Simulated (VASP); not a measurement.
Input of a VASP 6.6.1 run:

The input POSCAR:

```
SiGe
1.0
    3.2101506320      0.0000000000      0.0000000000
    0.0000000000      3.2101506320      0.0000000000
    0.0000000000      0.0000000000      3.2101506320
Ge Si
1 1
Direct
    0.0000000000      0.0000000000      0.0000000000
    0.5000000000      0.5000000000      0.5000000000
```

File INCAR.step1:

```
  ALGO = Normal
  EDIFF = 1E-5
  ENCUT = 550
  GGA = PE
  GGA_COMPAT = F
  ISMEAR = -1
  ISYM = 0
  LASPH = T
  LCHARG = F
  LREAL = F
  LWAVE = T
  NBANDS = 16
  NELM = 120
  PREC = Accurate
  SIGMA = 0.02
```

Contents of INCAR.step2:

```
  ALGO = Normal
  EDIFF = 1E-6
  ENCUT = 550
  GGA_COMPAT = F
  ISIF = 2
  ISMEAR = -1
  ISTART = 1
  ISYM = 0
  LASPH = T
  LCHARG = F
  LMIXTAU = T
  LREAL = F
  LWAVE = F
  METAGGA = R2SCAN
  NBANDS = 16
  NELM = 120
  PREC = Accurate
  SIGMA = 0.02
```

File KPOINTS:

```
k-points
0
Gamma
  6 6 6
```

Potentials or basis: VASP PAW PBE potentials, release 64 (Ge_d, Si).

The run is started by

```bash
$ cat potpaw_PBE.64/Ge_d/POTCAR potpaw_PBE.64/Si/POTCAR > POTCAR
$ cp INCAR.step1 INCAR
$ mpirun -np 1 vasp_std > vasp.out
$ cp INCAR.step2 INCAR
$ mpirun -np 1 vasp_std > vasp.out
```

(1) What does it give for the pressure?

(2) Predict the band gap on the k mesh.

Answers

(1) 2.1 GPa.

(2) zero (bands 9 and 10 overlap by 5.59 eV).

Caveat: the structure was generated, so it needn't be the stable form of SiGe; the PAW data sets were made with another functional, which shifts forces and pressure a little.

Run time: the r2SCAN single point behind this (2 atoms in its input) took 3.6 min of wall time on one MPI rank of Intel Xeon (Emerald Rapids). The host was shared, so the time is rough.
